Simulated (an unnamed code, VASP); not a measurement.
One calculation of Li6AlB3, two programs

```
Li Al B
1.0
     4.85692    0.00000    0.00000
     0.00000    4.85692    0.00000
     0.00000    0.00000    4.85692
Li Al B
6 1 3
Direct
  0.69538 0.50000 0.00000
  0.30462 0.50000 0.00000
  0.00000 0.69538 0.50000
  0.00000 0.30462 0.50000
  0.50000 0.00000 0.69538
  0.50000 0.00000 0.30462
  0.00000 0.00000 0.00000
  0.50000 0.00000 0.00000
  0.00000 0.50000 0.00000
  0.00000 0.00000 0.50000
```

Alike in both runs: task relaxation of cell and atoms; functional PBE; k mesh 4 × 4 × 4; occupations gaussian, width 0.1 eV; no spin polarisation.

```csv
,VASP,unnamed code
version,VASP 6.6.1,unnamed code
potentials or method,"VASP PAW PBE potentials, release 64 (Li_sv, Al, B), cutoff 600 eV","scalar-relativistic, plane waves, PAW"
valence electrons in the cell,30,30
```

```tsv
	VASP	unnamed code	unnamed code less VASP
gap on the k mesh at the Fermi level, each at its own relaxed structure (eV)	none	none	-
relaxed volume (Å³/atom)	16.76	17.20	+0.446
relaxed cell length with the largest relative difference (Å)	5.513	5.562	+0.0485
```

A gap of «none» marks a metal or a gap that the smearing closes.

Noted on VASP's run: the cutoff is short for stress, so the pressure is rough; the volume moved by over 15 %.

Time and hardware:

- unnamed code: 31 s of wall time on 1 thread of an Intel Xeon at 2.7 GHz, started by `dft run input.yaml --threads 1 --pin off --max-ram 2560MiB --backend cpu --events-out ev --progress --plain --runs-dir out`.

Each run was timed once on a host shared with other jobs, which can slow it. The unnamed code's time covers its whole relaxation, of 8 steps. The unnamed code was a development build. These times show the scale of the cost.
